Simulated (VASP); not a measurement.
# SiSeF2 (P4/mmm) in VASP: further runs

Runs on SiSeF2. Level: PBE. Tasks: relaxation of cell and atoms, single point.

All numbers are computed with VASP 6.6.1; they aren't measurements. Logs are shortened: lines on timing, memory, paths and dates and some standing lists are left out, and cuts for length are marked.

## 1. The cell of the first run

The structure is tetragonal, space group P4/mmm (No. 123). Conventional cell: a = 4.761 Å, b = 4.761 Å, c = 2.712 Å, α = 90.00°, β = 90.00°, γ = 90.00°. Within 3.7 Å of Si (site symmetry 4/mmm) lie 2 Si at 2.71 Å and 8 F at 2.74 Å and 8 Se at 3.63 Å. Se (site symmetry 4/mmm) has 4 F at 2.38 Å and 2 Se at 2.71 Å within 3.1 Å. F (site symmetry mmm) has 2 Se at 2.38 Å and 2 F at 2.71 Å and 4 Si at 2.74 Å within 3.1 Å.

The cell was generated, and may not be a known phase.

## 2. Relaxation of cell and atoms, PBE

The input, INCAR:

```
ALGO = Normal ; EDIFF = 1E-6
EDIFFG = -0.04 ; ENCUT = 600
GGA = PE ; IBRION = 2
ISIF = 3 ; ISMEAR = 0
LASPH = True ; LCHARG = False
LREAL = False ; LWAVE = False
NELM = 100 ; NSW = 90
PREC = Accurate ; SIGMA = 0.1
```

The input, KPOINTS:

```
k-points
0
Gamma
  4 4 6
```

The input, POSCAR:

```
SiSeF2
1.0
    4.7614077963      0.0000000000      0.0000000000
    0.0000000000      4.7614077963      0.0000000000
    0.0000000000      0.0000000000      2.7120070696
Si Se F
1 1 2
Direct
    0.5000000000      0.5000000000      0.5000000000
    0.0000000000      0.0000000000      0.0000000000
    0.0000000000      0.5000000000      0.0000000000
    0.5000000000      0.0000000000      0.0000000000
```

Potentials or basis: VASP PAW PBE potentials, release 64 (Si, Se, F).

Command:

```
> cat potpaw_PBE.64/Si/POTCAR potpaw_PBE.64/Se/POTCAR potpaw_PBE.64/F/POTCAR > POTCAR
> mpirun -np 1 vasp_std > vasp.out
```

OUTCAR:

```text
EDIFF = 1E-6
   EDIFFG = -0.04
   ENCUT = 600
   GGA = PE
   IBRION = 2
   ISIF = 3
   ISMEAR = 0
   LASPH = True
   LREAL = False
   NELM = 100
   NSW = 90
   PREC = Accurate

 ion  position               nearest neighbor table
   1  0.500  0.500  0.500-
   2  0.000  0.000  0.000-
   3  0.000  0.500  0.000-
   4  0.500  0.000  0.000-

  LATTYP: Found a simple tetragonal cell.
 ALAT       =     4.7614077963
 C/A-ratio  =     0.5695809277

  Lattice vectors:

 A1 = (   4.7614077963,   0.0000000000,   0.0000000000)
 A2 = (   0.0000000000,   4.7614077963,   0.0000000000)
 A3 = (   0.0000000000,   0.0000000000,   2.7120070696)

Analysis of symmetry for initial positions (statically):
=====================================================================
 Subroutine PRICEL returns:
 Original cell was already a primitive cell.

 Routine SETGRP: Setting up the symmetry group for a
 simple tetragonal supercell.

 Subroutine GETGRP returns: Found 16 space group operations
 (whereof 16 operations were pure point group operations)
 out of a pool of 16 trial point group operations.

The static configuration has the point symmetry D_4h.

Analysis of symmetry for dynamics (positions and initial velocities):
=====================================================================
 Subroutine PRICEL returns:
 Original cell was already a primitive cell.

 Routine SETGRP: Setting up the symmetry group for a
 simple tetragonal supercell.

 Subroutine GETGRP returns: Found 16 space group operations
 (whereof 16 operations were pure point group operations)
 out of a pool of 16 trial point group operations.

The dynamic configuration has the point symmetry D_4h.

 Subroutine INISYM returns: Found 16 space group operations
 (whereof 16 operations are pure point group operations),
 and found     1 'primitive' translations

----------------------------------------------------------------------------------------

                                     Primitive cell

  volume of cell :      61.4839

  direct lattice vectors                    reciprocal lattice vectors
     4.761407796  0.000000000  0.000000000     0.210021918  0.000000000  0.000000000
     0.000000000  4.761407796  0.000000000     0.000000000  0.210021918  0.000000000
     0.000000000  0.000000000  2.712007070     0.000000000  0.000000000  0.368730602

  length of vectors
     4.761407796  4.761407796  2.712007070     0.210021918  0.210021918  0.368730602

  position of ions in fractional coordinates (direct lattice)
     0.500000000  0.500000000  0.500000000
     0.000000000  0.000000000  0.000000000
     0.000000000  0.500000000  0.000000000
     0.500000000  0.000000000  0.000000000

  ion indices of the primitive-cell ions
   primitive index   ion index
                 1           1
                 2           2
                 3           3
                 4           4

----------------------------------------------------------------------------------------

 KPOINTS: k-points

Automatic generation of k-mesh.
 Grid dimensions read from file:
 generate k-points for:    4    4    6

 Generating k-lattice:

  Cartesian coordinates                     Fractional coordinates (reciprocal lattice)
     0.052505480  0.000000000  0.000000000     0.250000000  0.000000000  0.000000000
     0.000000000  0.052505480  0.000000000     0.000000000  0.250000000  0.000000000
     0.000000000  0.000000000  0.061455100     0.000000000  0.000000000  0.166666667

  Length of vectors
     0.052505480  0.052505480  0.061455100

  Shift w.r.t. Gamma in fractional coordinates (k-lattice)
     0.000000000  0.000000000  0.000000000

 Subroutine IBZKPT returns following result:
 ===========================================

 Found     24 irreducible k-points:

 Following reciprocal coordinates:
            Coordinates               Weight
  0.000000  0.000000  0.000000      1.000000
  0.250000  0.000000  0.000000      4.000000
  0.500000  0.000000  0.000000      2.000000
  0.250000  0.250000  0.000000      4.000000
  0.500000  0.250000  0.000000      4.000000
  0.500000  0.500000  0.000000      1.000000
[... 16 lines left out ...]
  0.500000  0.250000  0.500000      4.000000
  0.500000  0.500000  0.500000      1.000000
   k-points           NKPTS =     24   k-points in BZ     NKDIM =     24   number of bands    NBANDS=     16
   number of dos      NEDOS =    301   number of ions     NIONS =      4
   total plane-waves  NPLWV =  38400
   dimension x,y,z NGX =    40 NGY =   40 NGZ =   24
   dimension x,y,z NGXF=    80 NGYF=   80 NGZF=   48
   ions per type =               1   1   2
   NGX,Y,Z   is equivalent  to a cutoff of  13.97, 13.97, 14.71 a.u.
   NGXF,Y,Z  is equivalent  to a cutoff of  27.93, 27.93, 29.42 a.u.
 SYSTEM =  unknown system
   PREC   = accura    normal or accurate (medium, high low for compatibility)
   ISTART =      0    job   : 0-new  1-cont  2-samecut
   ICHARG =      2    charge: 1-file 2-atom 10-const
   ISPIN  =      1    spin polarized calculation?
   LNONCOLLINEAR =      F non collinear calculations
   LSORBIT =      F    spin-orbit coupling
   LASPH  =      T    aspherical Exc in radial PAW
   ENCUT  =  600.0 eV  44.10 Ry    6.64 a.u.   9.51  9.51  5.42*2*pi/ulx,y,z
   NELM   =    100;   NELMIN=  2; NELMDL= -5     # of ELM steps
   EDIFF  = 0.1E-05   stopping-criterion for ELM
   LREAL  =      F    real-space projection
   EDIFFG = -.4E-01   stopping-criterion for IOM
   NSW    =     90    number of steps for IOM
   IBRION =      2    ionic relax: 0-MD 1-quasi-New 2-CG
   NFREE  =      1    steps in history (QN), initial steepest desc. (CG)
   ISIF   =      3    stress and relaxation
   ISYM   =      2    0-nonsym 1-usesym 2-fastsym
   POTIM  = 0.5000    time-step for ionic-motion
   TEBEG  =    0.0;   TEEND  =   0.0 temperature during run
   PSTRESS=    0.0 pullay stress
   NELECT =      24.0000    total number of electrons
   NUPDOWN=      -1.0000    fix difference up-down
   EMIN   =  10.00;   EMAX   =-10.00  energy-range for DOS
   EFERMI =   0.00;   METHOD = LEGACY
   ISMEAR =     0;   SIGMA  =   0.10  broadening in eV -4-tet -1-fermi 0-gaus
   EFERMI_NEDOS =   21; number of points for ismear=-14 and -15
   IALGO  =     38    algorithm
   IMIX   =      4    mixing-type and parameters
     AMIX     =   0.40;   BMIX     =  1.00
     AMIX_MAG =   1.60;   BMIX_MAG =  1.00
  volume/ion in A,a.u.               =      15.37       103.73
  Fermi-wavevector in a.u.,A,eV,Ry     =   1.196441  2.260946 19.476355  1.431472
  Thomas-Fermi vector in A             =   2.332382
   LORBIT       =      0    0 simple, 1 ext, 2 COOP (PROOUT), +10 PAW based schemes
   GGA     = PE    functional components
   LHFCALC =     F    Hartree Fock is set to
   AEXX    =    0.0000 exact exchange contribution
   IVDW    =     0    specifies the selected vdW correction
   LEPSILON=     F    determine dielectric tensor
   LRPA    =     F    only Hartree local field effects (RPA)
 conjugate gradient relaxation of ions
 non-spin polarized calculation
 Gauss-broadening in eV      SIGMA  =   0.10
  energy-cutoff  :      600.00
  volume of cell :       61.48
 maximum number of plane-waves:      2079
 NGX is ok and might be reduce to    40

--------------------------------------- Ionic step        1  -------------------------------------------

 number of electron      24.0000000 magnetization

 Free energy of the ion-electron system (eV)
  ---------------------------------------------------
  ext. energy  EPLUGINS =         0.00000000
  ---------------------------------------------------
  free energy    TOTEN  =       -13.65298449 eV

  energy without entropy =      -13.63858304  energy(sigma->0) =      -13.64578377

------------------------ aborting loop because EDIFF is reached ----------------------------------------

  FORCE on cell =-STRESS in cart. coord.  units (eV):
  Direction    XX          YY          ZZ          XY          YZ          ZX
  --------------------------------------------------------------------------------------
  -------------------------------------------------------------------------------------
  Total        1.0637039      1.0637039     -2.4190903      0.0000000      0.0000000      0.0000000
  in kB       27.7185017     27.7185017    -63.0378056      0.0000000      0.0000000      0.0000000
  external PRESSURE =      -2.5336007 kB  Pullay stress =       0.0000000 kB

 VOLUME and BASIS-vectors are now :
 -----------------------------------------------------------------------------
  energy-cutoff  :      600.00
  volume of cell :       61.48
      direct lattice vectors                 reciprocal lattice vectors
     4.761407796  0.000000000  0.000000000     0.210021918  0.000000000  0.000000000
     0.000000000  4.761407796  0.000000000     0.000000000  0.210021918  0.000000000
     0.000000000  0.000000000  2.712007070     0.000000000  0.000000000  0.368730602
[... 115 lines left out ...]
 POSITION                                       TOTAL-FORCE (eV/Angst)
 -----------------------------------------------------------------------------------
      2.43336      2.43336      1.28780        -0.000000      0.000000      0.000000
      0.00000      0.00000      0.00000        -0.000000      0.000000      0.000000
      0.00000      2.43336      0.00000         0.000000      0.000000      0.000000
      2.43336      0.00000      0.00000        -0.000000      0.000000      0.000000
 -----------------------------------------------------------------------------------
    total drift:                                0.000000      0.000000     -0.000000

  FREE ENERGIE OF THE ION-ELECTRON SYSTEM (eV)
  ---------------------------------------------------
  free  energy   TOTEN  =       -13.7469798183 eV

  energy  without entropy=      -13.7260673871  energy(sigma->0) =      -13.73652360

--------------------------------------- Ionic step        5  -------------------------------------------

 number of electron      23.9999982 magnetization

 Free energy of the ion-electron system (eV)
  ---------------------------------------------------
  ext. energy  EPLUGINS =         0.00000000
  ---------------------------------------------------
  free energy    TOTEN  =       -13.74791407 eV

  energy without entropy =      -13.72707957  energy(sigma->0) =      -13.73749682

 E-fermi :   4.5599     XC(G=0): -10.0859

 val. band max:        4.5462845368   @ k =   0.0000   0.0000   0.0000
 cond. band min:       4.5959793243   @ k =   0.5000   0.0000   0.5000
 fundamental gap:      0.0496947876
 Fermi energy:         4.5599365414

 k-point     1 :       0.0000    0.0000    0.0000
  band No.  band energies     occupation
      1     -18.8859      2.00000
      2     -18.6401      2.00000
      3     -10.1321      2.00000
      4      -4.5246      2.00000
      5      -2.7946      2.00000
      6      -2.7946      2.00000
[... 8 lines left out ...]
     15       9.5478      0.00000
     16       9.7408      0.00000
[... 457 lines left out ...]
 POSITION                                       TOTAL-FORCE (eV/Angst)
 -----------------------------------------------------------------------------------
      2.42587      2.42587      1.28310        -0.000000     -0.000000      0.000000
      4.85175     -0.00000     -0.00000        -0.000000     -0.000000      0.000000
     -0.00000      2.42587      2.56619         0.000000      0.000000      0.000000
      2.42587     -0.00000     -0.00000        -0.000000      0.000000      0.000000
 -----------------------------------------------------------------------------------
    total drift:                                0.000000      0.000000     -0.000000

  FREE ENERGIE OF THE ION-ELECTRON SYSTEM (eV)
  ---------------------------------------------------
  free  energy   TOTEN  =       -13.7479140692 eV

  energy  without entropy=      -13.7270795692  energy(sigma->0) =      -13.73749682

 reached required accuracy - stopping structural energy minimisation
```

Run time: 45 s. Hardware: 1 thread of Intel Xeon 6975P-C (Granite Rapids), shared host; peak memory 0.2 GiB.

Results:

| Quantity | Value |
| --- | --- |
| Free energy | -13.7479 eV |
| Relaxed volume | 15.10 Å³/atom |
| Relaxed cell | a = 4.852 Å, b = 4.852 Å, c = 2.566 Å, α = 90.00°, β = 90.00°, γ = 90.00° |
| Space group after relaxing (to 0.1 Å) | P4/mmm (No. 123) |
| Energy gained by relaxing | 23.7 meV/atom |
| Ionic steps | 5 |
| Pressure after relaxing | 0.1 GPa |
| Band gap on the k mesh | zero (bands 12 and 13 overlap by 1.66 eV) |

The path:
```tsv
step	energy change (eV)	largest force (eV/Å)	pressure (GPa)	volume (Å³)
1	0.0000	0.0000	-0.25	61.48
2	-0.0765	0.0000	-0.63	61.23
3	-0.0924	0.0000	-0.63	61.07
4	-0.0940	0.0000	-0.62	61.00
5	-0.0949	0.0000	0.10	60.41
```

Final structure:
```
Si Se F
1.0
     4.85175    0.00000    0.00000
     0.00000    4.85175    0.00000
     0.00000    0.00000    2.56619
Si Se F
1 1 2
Cartesian
  2.4259 2.4259 1.2831
  4.8517 0.0000 0.0000
  0.0000 2.4259 2.5662
  2.4259 0.0000 0.0000
```

Caveat: the k points lie up to 0.41 Å⁻¹ apart in the final cell, too coarse for converged energies and pressures of a metal.

## 3. Single point, PBE

The input, INCAR:

```
SYSTEM = SiSeF2
  PREC = Accurate
  ENCUT = 520
  EDIFF = 1E-6
  ISMEAR = 0
  SIGMA = 0.1
  LREAL = .FALSE.
  LASPH = .TRUE.
  NELM = 80
  ALGO = Normal
  ISIF = 2
  LWAVE = .FALSE.
  LCHARG = .TRUE.
  GGA = PE
  LELF = .TRUE.
  LVHAR = .TRUE.
  NBANDS = 20
```

The input, KPOINTS:

```
regular mesh
0
G
  10 10 18
  0 0 0
```

The input, POSCAR:

```
SiSeF2
1.0
    4.8203309698      0.0000000000      0.0000000000
    0.0000000000      4.8203309698      0.0000000000
    0.0000000000      0.0000000000      2.6427479703
Si Se F
1 1 2
Direct
    0.5000000000      0.5000000000      0.5000000000
    0.0000000000      0.0000000000      0.0000000000
    0.0000000000      0.5000000000      0.0000000000
    0.5000000000      0.0000000000      0.0000000000
```

Potentials or basis: VASP PAW PBE potentials, release 64 (Si, Se, F).

Command:

```
> cat potpaw_PBE.64/Si/POTCAR potpaw_PBE.64/Se/POTCAR potpaw_PBE.64/F/POTCAR > POTCAR
> mpirun -np 1 vasp_std > vasp.out
```

OUTCAR:

```text
SYSTEM = SiSeF2
   PREC = Accurate
   ENCUT = 520
   EDIFF = 1E-6
   ISMEAR = 0
   LREAL = .FALSE.
   LASPH = .TRUE.
   NELM = 80
   ISIF = 2
   GGA = PE

 ion  position               nearest neighbor table
   1  0.500  0.500  0.500-
   2  0.000  0.000  0.000-
   3  0.000  0.500  0.000-
   4  0.500  0.000  0.000-

  LATTYP: Found a simple tetragonal cell.
 ALAT       =     4.8203309698
 C/A-ratio  =     0.5482503145

  Lattice vectors:

 A1 = (   4.8203309698,   0.0000000000,   0.0000000000)
 A2 = (   0.0000000000,   4.8203309698,   0.0000000000)
 A3 = (   0.0000000000,   0.0000000000,   2.6427479703)

Analysis of symmetry for initial positions (statically):
=====================================================================
 Subroutine PRICEL returns:
 Original cell was already a primitive cell.

 Routine SETGRP: Setting up the symmetry group for a
 simple tetragonal supercell.
[... 167 lines left out ...]
  ---------------------------------------------------
  free energy    TOTEN  =       -13.89738345 eV

  energy without entropy =      -13.88856030  energy(sigma->0) =      -13.89297187

 E-fermi :   4.2993     XC(G=0): -10.0119

 val. band max:        4.2888515529   @ k =   0.2000   0.1000   0.0000
 cond. band min:       4.3041816836   @ k =   0.1000   0.1000   0.0556
 fundamental gap:      0.0153301307
 Fermi energy:         4.2993286828

 k-point     1 :       0.0000    0.0000    0.0000
  band No.  band energies     occupation
      1     -19.1372      2.00000
      2     -18.8911      2.00000
      3      -9.8612      2.00000
      4      -4.3153      2.00000
      5      -2.9540      2.00000
      6      -2.9540      2.00000
[... 541 lines left out ...]
     19      13.7307      0.00000
     20      16.3410      0.00000

 [... further k-points ...]

------------------------ aborting loop because EDIFF is reached ----------------------------------------

  FORCE on cell =-STRESS in cart. coord.  units (eV):
  Direction    XX          YY          ZZ          XY          YZ          ZX
  --------------------------------------------------------------------------------------
  -------------------------------------------------------------------------------------
  Total       -0.0908899     -0.0908899     -0.0555784      0.0000000      0.0000000      0.0000000
  in kB       -2.3714664     -2.3714664     -1.4501318      0.0000000      0.0000000      0.0000000
  external PRESSURE =      -2.0643549 kB  Pullay stress =       0.0000000 kB

 VOLUME and BASIS-vectors are now :
 -----------------------------------------------------------------------------
  energy-cutoff  :      520.00
  volume of cell :       61.41
      direct lattice vectors                 reciprocal lattice vectors
     4.820330970  0.000000000  0.000000000     0.207454635  0.000000000  0.000000000
     0.000000000  4.820330970  0.000000000     0.000000000  0.207454635  0.000000000
     0.000000000  0.000000000  2.642747970     0.000000000  0.000000000  0.378394009

 POSITION                                       TOTAL-FORCE (eV/Angst)
 -----------------------------------------------------------------------------------
      2.41017      2.41017      1.32137         0.000000      0.000000      0.000000
      0.00000      0.00000      0.00000         0.000000      0.000000      0.000000
      0.00000      2.41017      0.00000         0.000000      0.000000      0.000000
      2.41017      0.00000      0.00000         0.000000      0.000000      0.000000
 -----------------------------------------------------------------------------------
    total drift:                                0.000000     -0.000000     -0.000000

  FREE ENERGIE OF THE ION-ELECTRON SYSTEM (eV)
  ---------------------------------------------------
  free  energy   TOTEN  =       -13.8973834500 eV

  energy  without entropy=      -13.8885602962  energy(sigma->0) =      -13.89297187
```

It took 76 s on 1 thread of Intel Xeon 6975P-C (Granite Rapids), shared host; peak memory 0.35 GiB.

What came out:

| Item | Value |
| --- | --- |
| Free energy | -13.8974 eV |
| Pressure | -0.2 GPa |
| Band gap on the k mesh | zero (bands 12 and 13 overlap by 2.45 eV) |

The gap in the log of VASP goes by the Fermi energy; the results here count the filled bands.